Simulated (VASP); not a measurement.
# InGa3P4 (P-43m) in VASP: relaxation of the atoms with PBE

Aim: the relaxation of the atoms of InGa3P4 with PBE.

All numbers are computed with VASP 6.6.1; they aren't measurements. Logs are shortened: lines on timing, memory, paths and dates and some standing lists are left out, and cuts for length are marked.

## (1) The cell of the first run

The structure is cubic, space group P-43m (No. 215). The conventional cell has a = 5.386 Å, b = 5.386 Å, c = 5.386 Å, α = 90.00°, β = 90.00°, γ = 90.00°. In (site symmetry -43m) has 4 P at 2.43 Å within 3.2 Å. Ga (site symmetry -42m) has 4 P at 2.30 Å within 3.0 Å. Within 3.0 Å of P (site symmetry 3m) lie 3 Ga at 2.30 Å and 1 In at 2.43 Å.

## (2) Relaxation of the atoms, PBE (19.53 Å³/atom)

File INCAR:

```
SYSTEM = InGa3P4
PREC = Accurate
ENCUT = 520
EDIFF = 1E-7
ISMEAR = 0
SIGMA = 0.02
LREAL = .False.
LASPH = .True.
NELM = 60
ALGO = Normal
ISIF = 2
LWAVE = .False.
LCHARG = .False.
GGA = PE
IBRION = 2
NSW = 50
EDIFFG = -0.01
KPAR = 4
```

File KPOINTS:

```
Automatic mesh
0
Gamma
  6 6 6
  0 0 0
```

File POSCAR:

```
InGa3P4
1.0
    5.3864164583      0.0000000000      0.0000000000
    0.0000000000      5.3864164583      0.0000000000
    0.0000000000      0.0000000000      5.3864164583
In Ga P
1 3 4
Direct
    0.5000000000      0.5000000000      0.5000000000
    0.0000000000      0.0000000000      0.5000000000
    0.0000000000      0.5000000000      0.0000000000
    0.5000000000      0.0000000000      0.0000000000
    0.7607174423      0.7607174423      0.7607174423
    0.7607174423      0.2392825577      0.2392825577
    0.2392825577      0.7607174423      0.2392825577
    0.2392825577      0.2392825577      0.7607174423
```

Potentials or basis: VASP PAW PBE potentials, release 64 (In_d, Ga_d, P).

Run with:

```
$ cat potpaw_PBE.64/In_d/POTCAR potpaw_PBE.64/Ga_d/POTCAR potpaw_PBE.64/P/POTCAR > POTCAR
$ mpirun -np 4 vasp_std > vasp.out
```

OUTCAR:

```text
SYSTEM = InGa3P4
   PREC = Accurate
   ENCUT = 520
   EDIFF = 1E-7
   ISMEAR = 0
   LREAL = .False.
   LASPH = .True.
   NELM = 60
   ISIF = 2
   GGA = PE
   IBRION = 2
   NSW = 50
   EDIFFG = -0.01

 ion  position               nearest neighbor table
   1  0.500  0.500  0.500-   5 2.43   6 2.43   7 2.43   8 2.43
   2  0.000  0.000  0.500-   5 2.30   6 2.30   7 2.30   8 2.30
   3  0.000  0.500  0.000-   5 2.30   6 2.30   7 2.30   8 2.30
   4  0.500  0.000  0.000-   5 2.30   6 2.30   7 2.30   8 2.30
   5  0.761  0.761  0.761-   2 2.30   3 2.30   4 2.30   1 2.43
   6  0.761  0.239  0.239-   2 2.30   3 2.30   4 2.30   1 2.43
   7  0.239  0.761  0.239-   2 2.30   3 2.30   4 2.30   1 2.43
   8  0.239  0.239  0.761-   2 2.30   3 2.30   4 2.30   1 2.43

  LATTYP: Found a simple cubic cell.
 ALAT       =     5.3864164583

  Lattice vectors:

 A1 = (   5.3864164583,   0.0000000000,   0.0000000000)
 A2 = (   0.0000000000,   5.3864164583,   0.0000000000)
 A3 = (   0.0000000000,   0.0000000000,   5.3864164583)

Analysis of symmetry for initial positions (statically):
=====================================================================
 Subroutine PRICEL returns:
 Original cell was already a primitive cell.

 Routine SETGRP: Setting up the symmetry group for a
 simple cubic supercell.

 Subroutine GETGRP returns: Found 24 space group operations
 (whereof 24 operations were pure point group operations)
 out of a pool of 48 trial point group operations.

The static configuration has the point symmetry T_d .

Analysis of symmetry for dynamics (positions and initial velocities):
=====================================================================
 Subroutine PRICEL returns:
 Original cell was already a primitive cell.

 Routine SETGRP: Setting up the symmetry group for a
 simple cubic supercell.

 Subroutine GETGRP returns: Found 24 space group operations
 (whereof 24 operations were pure point group operations)
 out of a pool of 48 trial point group operations.

The dynamic configuration has the point symmetry T_d .

 Subroutine INISYM returns: Found 24 space group operations
 (whereof 24 operations are pure point group operations),
 and found     1 'primitive' translations

----------------------------------------------------------------------------------------

                                     Primitive cell

  volume of cell :     156.2787

  direct lattice vectors                    reciprocal lattice vectors
     5.386416458  0.000000000  0.000000000     0.185652188  0.000000000  0.000000000
     0.000000000  5.386416458  0.000000000     0.000000000  0.185652188  0.000000000
     0.000000000  0.000000000  5.386416458     0.000000000  0.000000000  0.185652188

  length of vectors
     5.386416458  5.386416458  5.386416458     0.185652188  0.185652188  0.185652188

  position of ions in fractional coordinates (direct lattice)
     0.500000000  0.500000000  0.500000000
     0.000000000  0.000000000  0.500000000
     0.000000000  0.500000000  0.000000000
     0.500000000  0.000000000  0.000000000
     0.760717442  0.760717442  0.760717442
     0.760717442  0.239282558  0.239282558
     0.239282558  0.760717442  0.239282558
     0.239282558  0.239282558  0.760717442

  ion indices of the primitive-cell ions
   primitive index   ion index
                 1           1
                 2           2
                 3           3
                 4           4
                 5           5
                 6           6
                 7           7
                 8           8

----------------------------------------------------------------------------------------

 KPOINTS: Automatic mesh

Automatic generation of k-mesh.
 Grid dimensions read from file:
 generate k-points for:    6    6    6

 Generating k-lattice:

  Cartesian coordinates                     Fractional coordinates (reciprocal lattice)
     0.030942031  0.000000000  0.000000000     0.166666667  0.000000000  0.000000000
     0.000000000  0.030942031  0.000000000     0.000000000  0.166666667  0.000000000
[... 36 lines left out ...]
   number of dos      NEDOS =    301   number of ions     NIONS =      8
   total plane-waves  NPLWV =  64000
   dimension x,y,z NGX =    40 NGY =   40 NGZ =   40
   dimension x,y,z NGXF=    80 NGYF=   80 NGZF=   80
   ions per type =               1   3   4
   NGX,Y,Z   is equivalent  to a cutoff of  12.35, 12.35, 12.35 a.u.
   NGXF,Y,Z  is equivalent  to a cutoff of  24.69, 24.69, 24.69 a.u.
 SYSTEM =  InGa3P4
   PREC   = accura    normal or accurate (medium, high low for compatibility)
   ISTART =      0    job   : 0-new  1-cont  2-samecut
   ICHARG =      2    charge: 1-file 2-atom 10-const
   ISPIN  =      1    spin polarized calculation?
   LNONCOLLINEAR =      F non collinear calculations
   LSORBIT =      F    spin-orbit coupling
   LASPH  =      T    aspherical Exc in radial PAW
   ENCUT  =  520.0 eV  38.22 Ry    6.18 a.u.  10.02 10.02 10.02*2*pi/ulx,y,z
   NELM   =     60;   NELMIN=  2; NELMDL= -5     # of ELM steps
   EDIFF  = 0.1E-06   stopping-criterion for ELM
   LREAL  =      F    real-space projection
   EDIFFG = -.1E-01   stopping-criterion for IOM
   NSW    =     50    number of steps for IOM
   IBRION =      2    ionic relax: 0-MD 1-quasi-New 2-CG
   NFREE  =      1    steps in history (QN), initial steepest desc. (CG)
   ISIF   =      2    stress and relaxation
   ISYM   =      2    0-nonsym 1-usesym 2-fastsym
   POTIM  = 0.5000    time-step for ionic-motion
   TEBEG  =    0.0;   TEEND  =   0.0 temperature during run
   PSTRESS=    0.0 pullay stress
   NELECT =      72.0000    total number of electrons
   NUPDOWN=      -1.0000    fix difference up-down
   EMIN   =  10.00;   EMAX   =-10.00  energy-range for DOS
   EFERMI =   0.00;   METHOD = LEGACY
   ISMEAR =     0;   SIGMA  =   0.02  broadening in eV -4-tet -1-fermi 0-gaus
   EFERMI_NEDOS =   21; number of points for ismear=-14 and -15
   IALGO  =     38    algorithm
   IMIX   =      4    mixing-type and parameters
     AMIX     =   0.40;   BMIX     =  1.00
     AMIX_MAG =   1.60;   BMIX_MAG =  1.00
  volume/ion in A,a.u.               =      19.53       131.83
  Fermi-wavevector in a.u.,A,eV,Ry     =   1.264404  2.389376 21.751859  1.598717
  Thomas-Fermi vector in A             =   2.397711
   LORBIT       =      0    0 simple, 1 ext, 2 COOP (PROOUT), +10 PAW based schemes
   GGA     = PE    functional components
   LHFCALC =     F    Hartree Fock is set to
   AEXX    =    0.0000 exact exchange contribution
   IVDW    =     0    specifies the selected vdW correction
   LEPSILON=     F    determine dielectric tensor
   LRPA    =     F    only Hartree local field effects (RPA)
 conjugate gradient relaxation of ions
 non-spin polarized calculation
 Gauss-broadening in eV      SIGMA  =   0.02
  energy-cutoff  :      520.00
  volume of cell :      156.28
 maximum number of plane-waves:      4226
   NGX = 21   NGY = 21   NGZ = 21

--------------------------------------- Ionic step        1  -------------------------------------------

 number of electron      72.0000037 magnetization

 Free energy of the ion-electron system (eV)
  ---------------------------------------------------
  ext. energy  EPLUGINS =         0.00000000
  ---------------------------------------------------
  free energy    TOTEN  =       -34.90409341 eV

  energy without entropy =      -34.90409341  energy(sigma->0) =      -34.90409341

------------------------ aborting loop because EDIFF is reached ----------------------------------------

  FORCE on cell =-STRESS in cart. coord.  units (eV):
  Direction    XX          YY          ZZ          XY          YZ          ZX
  --------------------------------------------------------------------------------------
  -------------------------------------------------------------------------------------
  Total       11.7788436     11.7788436     11.7788436     -0.0000000     -0.0000000     -0.0000000
  in kB      120.7573163    120.7573163    120.7573163     -0.0000000     -0.0000000     -0.0000000
  external PRESSURE =     120.7573163 kB  Pullay stress =       0.0000000 kB

 VOLUME and BASIS-vectors are now :
 -----------------------------------------------------------------------------
  energy-cutoff  :      520.00
  volume of cell :      156.28
      direct lattice vectors                 reciprocal lattice vectors
     5.386416458  0.000000000  0.000000000     0.185652188  0.000000000  0.000000000
     0.000000000  5.386416458  0.000000000     0.000000000  0.185652188  0.000000000
     0.000000000  0.000000000  5.386416458     0.000000000  0.000000000  0.185652188

 POSITION                                       TOTAL-FORCE (eV/Angst)
 -----------------------------------------------------------------------------------
      2.69321      2.69321      2.69321         0.000000      0.000000      0.000000
      0.00000      0.00000      2.69321         0.000000      0.000000      0.000000
      0.00000      2.69321      0.00000         0.000000      0.000000      0.000000
      2.69321      0.00000      0.00000         0.000000      0.000000      0.000000
      4.09754      4.09754      4.09754         0.016728      0.016728      0.016728
      4.09754      1.28888      1.28888         0.016728     -0.016728     -0.016728
      1.28888      4.09754      1.28888        -0.016728      0.016728     -0.016728
      1.28888      1.28888      4.09754        -0.016728     -0.016728      0.016728
 -----------------------------------------------------------------------------------
    total drift:                                0.000000      0.000000      0.000000

  FREE ENERGIE OF THE ION-ELECTRON SYSTEM (eV)
  ---------------------------------------------------
  free  energy   TOTEN  =       -34.9040934105 eV

  energy  without entropy=      -34.9040934105  energy(sigma->0) =      -34.90409341

--------------------------------------- Ionic step        2  -------------------------------------------

 number of electron      72.0000036 magnetization

 Free energy of the ion-electron system (eV)
  ---------------------------------------------------
  ext. energy  EPLUGINS =         0.00000000
  ---------------------------------------------------
  free energy    TOTEN  =       -34.90418433 eV

  energy without entropy =      -34.90418433  energy(sigma->0) =      -34.90418433

 E-fermi :   5.9429     XC(G=0): -10.1168

 val. band max:        5.8454667910   @ k =   0.0000   0.0000   0.0000
 cond. band min:       7.2979970607   @ k =   0.0000   0.0000   0.0000
 fundamental gap:      1.4525302697
 Fermi energy:         5.9429351914

 k-point     1 :       0.0000    0.0000    0.0000
  band No.  band energies     occupation
      1      -9.0447      2.00000
      2      -9.0447      2.00000
      3      -9.0447      2.00000
      4      -8.8993      2.00000
      5      -8.8993      2.00000
      6      -8.8993      2.00000
[... 909 lines left out ...]
     42      10.2783      0.00000
     43      10.2785      0.00000

------------------------ aborting loop because EDIFF is reached ----------------------------------------

  FORCE on cell =-STRESS in cart. coord.  units (eV):
  Direction    XX          YY          ZZ          XY          YZ          ZX
  --------------------------------------------------------------------------------------
  -------------------------------------------------------------------------------------
  Total       11.7666046     11.7666046     11.7666046      0.0000000     -0.0000000      0.0000000
  in kB      120.6318418    120.6318418    120.6318418      0.0000000     -0.0000000      0.0000000
  external PRESSURE =     120.6318418 kB  Pullay stress =       0.0000000 kB

 VOLUME and BASIS-vectors are now :
 -----------------------------------------------------------------------------
  energy-cutoff  :      520.00
  volume of cell :      156.28
      direct lattice vectors                 reciprocal lattice vectors
     5.386416458  0.000000000  0.000000000     0.185652188  0.000000000  0.000000000
     0.000000000  5.386416458  0.000000000     0.000000000  0.185652188  0.000000000
     0.000000000  0.000000000  5.386416458     0.000000000  0.000000000  0.185652188

 POSITION                                       TOTAL-FORCE (eV/Angst)
 -----------------------------------------------------------------------------------
      2.69321      2.69321      2.69321        -0.000000      0.000000      0.000000
      0.00000      0.00000      2.69321        -0.000000      0.000000      0.000000
      0.00000      2.69321      0.00000        -0.000000      0.000000      0.000000
      2.69321      0.00000      0.00000        -0.000000     -0.000000      0.000000
      4.09835      4.09835      4.09835         0.002262      0.002262      0.002262
      4.09835      1.28807      1.28807         0.002262     -0.002262     -0.002262
      1.28807      4.09835      1.28807        -0.002262      0.002262     -0.002262
      1.28807      1.28807      4.09835        -0.002262     -0.002262      0.002262
 -----------------------------------------------------------------------------------
    total drift:                                0.000000      0.000000      0.000000

  FREE ENERGIE OF THE ION-ELECTRON SYSTEM (eV)
  ---------------------------------------------------
  free  energy   TOTEN  =       -34.9041843262 eV

  energy  without entropy=      -34.9041843262  energy(sigma->0) =      -34.90418433

 reached required accuracy - stopping structural energy minimisation
```

Run time: 45 s. Hardware: 4 MPI ranks of AMD EPYC 7R13 (Zen 3), shared host; peak memory 0.3 GiB.

Results:

| Quantity | Value |
| --- | --- |
| Free energy | -34.9042 eV |
| Energy gained by relaxing | 0.0 meV/atom |
| Ionic steps | 2 |
| Pressure after relaxing | 12.1 GPa |
| Largest force after relaxing | 0.004 eV/Å |
| Band gap on the k mesh | 1.45 eV |

Forces on the atoms (eV/Å):
```
In   0.000  0.000  0.000
Ga   0.000  0.000  0.000
Ga   0.000  0.000  0.000
Ga   0.000  0.000  0.000
P    0.002  0.002  0.002
P    0.002 -0.002 -0.002
P   -0.002  0.002 -0.002
P   -0.002 -0.002  0.002
```

Final structure:
```yaml
crystal:
  lattice:
    - [5.38642, 0.00000, 0.00000]
    - [0.00000, 5.38642, 0.00000]
    - [0.00000, 0.00000, 5.38642]
  atoms:
    - { symbol: In, position: [0.50000, 0.50000, 0.50000] }
    - { symbol: Ga, position: [0.00000, 0.00000, 0.50000] }
    - { symbol: Ga, position: [0.00000, 0.50000, 0.00000] }
    - { symbol: Ga, position: [0.50000, 0.00000, 0.00000] }
    - { symbol: P, position: [0.76087, 0.76087, 0.76087] }
    - { symbol: P, position: [0.76087, 0.23913, 0.23913] }
    - { symbol: P, position: [0.23913, 0.76087, 0.23913] }
    - { symbol: P, position: [0.23913, 0.23913, 0.76087] }
```

Caveat: spin-orbit coupling is left out, which moves the levels of the heavy elements. A k mesh can miss the band edges.
